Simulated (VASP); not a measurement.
# HgTe (P4/nmm) in VASP: further runs

HgTe is run at these levels: PBE+D3(BJ); tasks: relaxation of cell and atoms, single point.

Program: VASP 6.6.1. These are calculated values, not measurements. Logs are shortened: lines on timing, memory, paths and dates and some standing lists are left out, and cuts for length are marked.

### 1 The cell of the first run

Symmetry: P4/nmm, No. 129, tetragonal system. The conventional cell has a = 4.760 Å, b = 4.760 Å, c = 5.069 Å, α = 90.00°, β = 90.00°, γ = 90.00°. Hg (site symmetry -4m2) has 4 Te at 2.95 Å and 4 Hg at 3.37 Å within 3.9 Å. Within 3.9 Å of Te (site symmetry 4mm) lie 4 Hg at 2.95 Å and 4 Te at 3.72 Å.

### 2 Relaxation of cell and atoms, PBE+D3(BJ)

Input file INCAR:

```
PREC     = Accurate       # precision mode
ENCUT    = 600            # plane-wave cutoff, eV
EDIFF    = 1E-6           # SCF threshold, eV
ISMEAR   = 0              # smearing method
SIGMA    = 0.1            # smearing width, eV
LREAL    = False          # projectors in reciprocal space
LASPH    = True           # aspherical terms in the spheres
NELM     = 60             # most SCF steps
ALGO     = Normal         # electronic algorithm
ISIF     = 3              # what is computed and relaxed
LWAVE    = False          # write WAVECAR
LCHARG   = False          # write CHGCAR
GGA      = PE             # functional
IVDW     = 12             # dispersion correction
IBRION   = 2              # ionic algorithm
NSW      = 100            # ionic steps
EDIFFG   = -0.01          # ionic threshold
```

Input file KPOINTS:

```
regular mesh
0
Gamma
  10 10 10
```

Input file POSCAR:

```
HgTe
1.0
    4.7601888000      0.0000000000      0.0000000000
    0.0000000000      4.7601888000      0.0000000000
    0.0000000000      0.0000000000      5.0691338000
Hg Te
2 2
Direct
    0.0000000000      0.0000000000      0.0000000000
    0.5000000000      0.5000000000      0.0000000000
    0.0000000000      0.5000000000      0.3434660000
    0.5000000000      0.0000000000      0.6565340000
```

Potentials or basis: VASP PAW PBE potentials, release 64 (Hg, Te).

On the command line:

```console
$ cat potpaw_PBE.64/Hg/POTCAR potpaw_PBE.64/Te/POTCAR > POTCAR
$ mpirun -np 1 vasp_std > vasp.out
```

OUTCAR:

```text
PREC = Accurate
   ENCUT = 600
   EDIFF = 1E-6
   ISMEAR = 0
   LREAL = False
   LASPH = True
   NELM = 60
   ISIF = 3
   GGA = PE
   IVDW = 12
   IBRION = 2
   NSW = 100
   EDIFFG = -0.01
 IVDW          = 12

 ion  position               nearest neighbor table
   1  0.000  0.000  0.000-   3 2.95   4 2.95   3 2.95   4 2.95   2 3.37   2 3.37   2 3.37   2 3.37

   2  0.500  0.500  0.000-   3 2.95   4 2.95   4 2.95   3 2.95   1 3.37   1 3.37   1 3.37   1 3.37

   3  0.000  0.500  0.343-   1 2.95   2 2.95   1 2.95   2 2.95
   4  0.500  0.000  0.657-   1 2.95   2 2.95   2 2.95   1 2.95

  LATTYP: Found a simple tetragonal cell.
 ALAT       =     4.7601888000
 C/A-ratio  =     1.0649018375

  Lattice vectors:

 A1 = (   4.7601888000,   0.0000000000,   0.0000000000)
 A2 = (   0.0000000000,   4.7601888000,   0.0000000000)
 A3 = (   0.0000000000,   0.0000000000,   5.0691338000)

Analysis of symmetry for initial positions (statically):
=====================================================================
 Subroutine PRICEL returns:
 Original cell was already a primitive cell.

 Routine SETGRP: Setting up the symmetry group for a
 simple tetragonal supercell.

 Subroutine GETGRP returns: Found 16 space group operations
 (whereof  8 operations were pure point group operations)
 out of a pool of 16 trial point group operations.

The static configuration has the point symmetry D_2d.
 The point group associated with its full space group is D_4h.

Analysis of symmetry for dynamics (positions and initial velocities):
=====================================================================
 Subroutine PRICEL returns:
 Original cell was already a primitive cell.

 Routine SETGRP: Setting up the symmetry group for a
 simple tetragonal supercell.

 Subroutine GETGRP returns: Found 16 space group operations
 (whereof  8 operations were pure point group operations)
 out of a pool of 16 trial point group operations.

The dynamic configuration has the point symmetry D_2d.
 The point group associated with its full space group is D_4h.

 Subroutine INISYM returns: Found 16 space group operations
 (whereof  8 operations are pure point group operations),
 and found     1 'primitive' translations

----------------------------------------------------------------------------------------

                                     Primitive cell

  volume of cell :     114.8635

  direct lattice vectors                    reciprocal lattice vectors
     4.760188800  0.000000000  0.000000000     0.210075701  0.000000000  0.000000000
     0.000000000  4.760188800  0.000000000     0.000000000  0.210075701  0.000000000
     0.000000000  0.000000000  5.069133800     0.000000000  0.000000000  0.197272362

  length of vectors
     4.760188800  4.760188800  5.069133800     0.210075701  0.210075701  0.197272362

  position of ions in fractional coordinates (direct lattice)
     0.000000000  0.000000000  0.000000000
     0.500000000  0.500000000  0.000000000
     0.000000000  0.500000000  0.343466000
     0.500000000  0.000000000  0.656534000

  ion indices of the primitive-cell ions
   primitive index   ion index
                 1           1
                 2           2
                 3           3
                 4           4

----------------------------------------------------------------------------------------

 KPOINTS: regular mesh

Automatic generation of k-mesh.
 Grid dimensions read from file:
 generate k-points for:   10   10   10

 Generating k-lattice:

  Cartesian coordinates                     Fractional coordinates (reciprocal lattice)
     0.021007570  0.000000000  0.000000000     0.100000000  0.000000000  0.000000000
     0.000000000  0.021007570  0.000000000     0.000000000  0.100000000  0.000000000
     0.000000000  0.000000000  0.019727236     0.000000000  0.000000000  0.100000000

  Length of vectors
     0.021007570  0.021007570  0.019727236

  Shift w.r.t. Gamma in fractional coordinates (k-lattice)
     0.000000000  0.000000000  0.000000000

 Subroutine IBZKPT returns following result:
 ===========================================

 Found    126 irreducible k-points:

 Following reciprocal coordinates:
            Coordinates               Weight
  0.000000  0.000000  0.000000      1.000000
  0.100000  0.000000  0.000000      4.000000
  0.200000  0.000000  0.000000      4.000000
  0.300000  0.000000  0.000000      4.000000
  0.400000  0.000000  0.000000      4.000000
  0.500000  0.000000  0.000000      2.000000
[... 16 lines left out ...]
  0.100000  0.000000  0.100000      8.000000
  0.200000  0.000000  0.100000      8.000000
 [... further k-points ...]
   k-points           NKPTS =    126   k-points in BZ     NKDIM =    126   number of bands    NBANDS=     22
   number of dos      NEDOS =    301   number of ions     NIONS =      4
   total plane-waves  NPLWV =  64000
   dimension x,y,z NGX =    40 NGY =   40 NGZ =   40
   dimension x,y,z NGXF=    80 NGYF=   80 NGZF=   80
   ions per type =               2   2
   NGX,Y,Z   is equivalent  to a cutoff of  13.97, 13.97, 13.12 a.u.
   NGXF,Y,Z  is equivalent  to a cutoff of  27.94, 27.94, 26.24 a.u.
 SYSTEM =  unknown system
   PREC   = accura    normal or accurate (medium, high low for compatibility)
   ISTART =      0    job   : 0-new  1-cont  2-samecut
   ICHARG =      2    charge: 1-file 2-atom 10-const
   ISPIN  =      1    spin polarized calculation?
   LNONCOLLINEAR =      F non collinear calculations
   LSORBIT =      F    spin-orbit coupling
   LASPH  =      T    aspherical Exc in radial PAW
   ENCUT  =  600.0 eV  44.10 Ry    6.64 a.u.   9.51  9.51 10.12*2*pi/ulx,y,z
   NELM   =     60;   NELMIN=  2; NELMDL= -5     # of ELM steps
   EDIFF  = 0.1E-05   stopping-criterion for ELM
   LREAL  =      F    real-space projection
   EDIFFG = -.1E-01   stopping-criterion for IOM
   NSW    =    100    number of steps for IOM
   IBRION =      2    ionic relax: 0-MD 1-quasi-New 2-CG
   NFREE  =      1    steps in history (QN), initial steepest desc. (CG)
   ISIF   =      3    stress and relaxation
   ISYM   =      2    0-nonsym 1-usesym 2-fastsym
   POTIM  = 0.5000    time-step for ionic-motion
   TEBEG  =    0.0;   TEEND  =   0.0 temperature during run
   PSTRESS=    0.0 pullay stress
   NELECT =      36.0000    total number of electrons
   NUPDOWN=      -1.0000    fix difference up-down
   EMIN   =  10.00;   EMAX   =-10.00  energy-range for DOS
   EFERMI =   0.00;   METHOD = LEGACY
   ISMEAR =     0;   SIGMA  =   0.10  broadening in eV -4-tet -1-fermi 0-gaus
   EFERMI_NEDOS =   21; number of points for ismear=-14 and -15
   IALGO  =     38    algorithm
   IMIX   =      4    mixing-type and parameters
     AMIX     =   0.40;   BMIX     =  1.00
     AMIX_MAG =   1.60;   BMIX_MAG =  1.00
  volume/ion in A,a.u.               =      28.72       193.78
  Fermi-wavevector in a.u.,A,eV,Ry     =   1.112026  2.101425 16.824991  1.236602
  Thomas-Fermi vector in A             =   2.248596
   LORBIT       =      0    0 simple, 1 ext, 2 COOP (PROOUT), +10 PAW based schemes
   GGA     = PE    functional components
   LHFCALC =     F    Hartree Fock is set to
   AEXX    =    0.0000 exact exchange contribution
   IVDW    =    12    specifies the selected vdW correction
   LEPSILON=     F    determine dielectric tensor
   LRPA    =     F    only Hartree local field effects (RPA)
 conjugate gradient relaxation of ions
 non-spin polarized calculation
 Gauss-broadening in eV      SIGMA  =   0.10
  energy-cutoff  :      600.00
  volume of cell :      114.86
 maximum number of plane-waves:      3872
 NGX is ok and might be reduce to    40

--------------------------------------- Ionic step        1  -------------------------------------------

 number of electron      36.0000003 magnetization

 Free energy of the ion-electron system (eV)
  ---------------------------------------------------
  ext. energy  EPLUGINS =         0.00000000
  ---------------------------------------------------
  free energy    TOTEN  =        -6.55295638 eV

  energy without entropy =       -6.54961779  energy(sigma->0) =       -6.55128708

------------------------ aborting loop because EDIFF is reached ----------------------------------------

 Edisp (eV)   -1.72986

 E8    (eV) :    -0.7894

  FORCE on cell =-STRESS in cart. coord.  units (eV):
  Direction    XX          YY          ZZ          XY          YZ          ZX
  --------------------------------------------------------------------------------------
  -------------------------------------------------------------------------------------
  Total       0.13238     0.13238     0.11757     0.00000     0.00000     0.00000
  in kB       1.84647     1.84647     1.63996     0.00000     0.00000     0.00000
  external pressure =        1.78 kB  Pullay stress =        0.00 kB
[... 65 lines left out ...]
  energy  without entropy=       -8.2796732998  energy(sigma->0) =       -8.28135532

--------------------------------------- Ionic step        3  -------------------------------------------

 number of electron      36.0000004 magnetization

 Free energy of the ion-electron system (eV)
  ---------------------------------------------------
  ext. energy  EPLUGINS =         0.00000000
  ---------------------------------------------------
  free energy    TOTEN  =        -6.55918239 eV

  energy without entropy =       -6.55582534  energy(sigma->0) =       -6.55750386

 E-fermi :   4.2699     XC(G=0):  -9.7858

 val. band max:        4.1699299348   @ k =   0.1000   0.0000   0.3000
 cond. band min:       4.2742669530   @ k =   0.1000   0.0000   0.4000
 fundamental gap:      0.1043370182
 Fermi energy:         4.2699349631

 k-point     1 :       0.0000    0.0000    0.0000
  band No.  band energies     occupation
      1      -7.8016      2.00000
      2      -6.2354      2.00000
      3      -2.9797      2.00000
      4      -2.9190      2.00000
      5      -2.7434      2.00000
      6      -2.7434      2.00000
[... 574 lines left out ...]
      6      -2.6945      2.00000
[... 14 lines left out ...]
     21       7.2839      0.00000
     22       8.7428      0.00000

 [... further k-points ...]

------------------------ aborting loop because EDIFF is reached ----------------------------------------

 Edisp (eV)   -1.72389

 E8    (eV) :    -0.7867

  FORCE on cell =-STRESS in cart. coord.  units (eV):
  Direction    XX          YY          ZZ          XY          YZ          ZX
  --------------------------------------------------------------------------------------
  -------------------------------------------------------------------------------------
  Total       0.00259     0.00259    -0.01234     0.00000     0.00000     0.00000
  in kB       0.03606     0.03606    -0.17159     0.00000     0.00000     0.00000
  external pressure =       -0.03 kB  Pullay stress =        0.00 kB
[... 19 lines left out ...]
  FREE ENERGIE OF THE ION-ELECTRON SYSTEM (eV)
  ---------------------------------------------------
  free  energy   TOTEN  =        -8.2830756161 eV

  energy  without entropy=       -8.2797185713  energy(sigma->0) =       -8.28139709

 reached required accuracy - stopping structural energy minimisation
```

Run time: 11 min. Hardware: 1 thread of Intel Xeon Platinum 8488C (Sapphire Rapids), shared host; peak memory 0.52 GiB.

What came out:

| Item | Value |
| --- | --- |
| Free energy | -8.2831 eV |
| Relaxed volume | 28.81 Å³/atom |
| Relaxed cell | a = 4.766 Å, b = 4.766 Å, c = 5.074 Å, α = 90.00°, β = 90.00°, γ = 90.00° |
| Space group after relaxing (to 0.1 Å) | P4/nmm (No. 129) |
| Energy gained by relaxing | 0.1 meV/atom |
| Ionic steps | 3 |
| Pressure after relaxing | 0.0 GPa |
| Largest force after relaxing | 0.009 eV/Å |
| Band gap on the k mesh | zero (bands 18 and 19 overlap by 1.21 eV) |
| Dispersion energy per atom | -0.431 eV |

Forces on the atoms (eV/Å):
```
Hg   0.000  0.000  0.000
Hg   0.000  0.000  0.000
Te   0.000  0.000  0.009
Te   0.000  0.000 -0.009
```

The path:
| step | energy change (eV) | largest force (eV/Å) | pressure (GPa) | volume (Å³) |
| --- | --- | --- | --- | --- |
| 1 | 0.0000 | 0.0357 | 0.18 | 114.86 |
| 2 | -0.0002 | 0.0013 | -0.08 | 115.39 |
| 3 | -0.0003 | 0.0089 | 0.00 | 115.25 |

Final structure:
```
CELL_PARAMETERS angstrom
4.76571 0.00000 0.00000
0.00000 4.76571 0.00000
0.00000 0.00000 5.07436
ATOMIC_POSITIONS crystal
Hg 0.00000 0.00000 0.00000
Hg 0.50000 0.50000 0.00000
Te 0.00000 0.50000 0.34371
Te 0.50000 0.00000 0.65629
```

Levels at points of the mesh, in eV from the Fermi level:
```csv
k point,band 14,band 15,band 16,band 17,band 18,band 19,band 20,band 21,band 22
"(0.00, 0.00, 0.00)",-2.98,-2.98,-1.34,-1.16,0.39,0.43,0.43,3.92,4.25
"(0.50, 0.00, 0.00)",-4.22,-1.93,-1.93,-1.36,-1.36,2.51,2.51,3.09,3.09
"(0.50, 0.50, 0.00)",-4.81,-1.65,-1.65,-0.75,-0.75,1.17,1.17,2.36,2.36
"(0.00, 0.00, 0.50)",-1.40,-1.40,-1.34,-1.34,-0.84,-0.77,2.56,3.20,3.83
"(0.50, 0.00, 0.50)",-5.52,-0.90,-0.90,-0.64,-0.64,0.43,0.43,3.98,3.98
"(0.50, 0.50, 0.50)",-4.04,-3.70,-3.70,-3.17,-3.17,3.41,3.41,5.78,5.78
```

Caveat: spin-orbit coupling is left out, which moves the levels of the heavy elements.

### 3 Single point, PBE+D3(BJ)

Input file INCAR:

```
PREC = Accurate
ENCUT = 520
EDIFF = 1E-6
ISMEAR = 0
SIGMA = 0.1
LREAL = False
LASPH = True
NELM = 60
ALGO = Normal
ISIF = 2
LWAVE = False
LCHARG = False
GGA = PE
IVDW = 12
NBANDS = 26
```

Input file KPOINTS:

```
Automatic mesh
0
Gamma
  10 10 10
```

POSCAR is that of step 2.

Potentials or basis: VASP PAW PBE potentials, release 64 (Hg, Te).

On the command line:

```console
$ cat potpaw_PBE.64/Hg/POTCAR potpaw_PBE.64/Te/POTCAR > POTCAR
$ mpirun -np 1 vasp_std > vasp.out
```

It took 1.9 min on 1 thread of Intel Xeon 6975P-C (Granite Rapids), shared host; peak memory 0.46 GiB.

Results (log left out):

* Free energy: -8.2828 eV
* Pressure: 0.1 GPa
* Largest force: 0.035 eV/Å
* Band gap on the k mesh: zero (bands 18 and 19 overlap by 1.22 eV)
* Dispersion energy per atom: -0.432 eV

Forces in eV/Å, atoms in the order of the input:
```
Hg   0.000  0.000  0.000
Hg   0.000  0.000  0.000
Te   0.000  0.000  0.035
Te   0.000  0.000 -0.035
```

Levels at points of the mesh, in eV from the Fermi level:
```
           k point  band 16  band 17  band 18  band 19  band 20  band 21
(0.00, 0.00, 0.00)    -1.34    -1.16     0.40     0.43     0.43     3.92
(0.50, 0.00, 0.00)    -1.94    -1.37    -1.37     2.52     2.52     3.09
(0.50, 0.50, 0.00)    -1.66    -0.76    -0.76     1.18     1.18     2.36
(0.00, 0.00, 0.50)    -1.35    -1.35    -0.84    -0.77     2.55     3.22
(0.50, 0.00, 0.50)    -0.91    -0.64    -0.64     0.43     0.43     3.97
(0.50, 0.50, 0.50)    -3.72    -3.19    -3.19     3.43     3.43     5.80
```

Caveat: spin-orbit coupling is left out, which moves the levels of the heavy elements.

The gap in the log of VASP goes by the Fermi energy; the results here count the filled bands.